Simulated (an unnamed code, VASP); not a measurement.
One calculation of Mo, two programs

```
Mo
1.0
     4.68415    0.00000    0.00000
    -2.34207    4.05659    0.00000
     0.00000    0.00000    2.57166
Mo
3
Cartesian
  -2.3421 4.0566 0.0000
  0.0000 2.7044 1.2858
  2.3421 1.3522 1.2858
```

Alike in both runs: functional revPBE; k mesh 8 × 8 × 11; occupations fermi-dirac, width 0.1 eV; no spin polarisation.

The unnamed code relaxed the structure, and its values are those at the end. VASP's run is a single point on that final structure, the one shown.

|  | VASP | unnamed code |
| --- | --- | --- |
| version | VASP 6.6.1 | unnamed code |
| potentials or method | VASP PAW PBE potentials, release 64 (Mo_sv) | plane waves (420 eV) with PAW, scalar-relativistic |
| plane-wave cutoff (eV) | 520 | 420 |
| valence electrons in the cell | 42 | 42 |

|  | VASP | unnamed code | unnamed code less VASP |
| --- | --- | --- | --- |
| pressure (GPa) | 0.5 | 0.0 | -0.47 |

VASP's potentials were made for PBE, not for revPBE. The functional is the same, so the differences come from potentials, cutoffs and numerics.
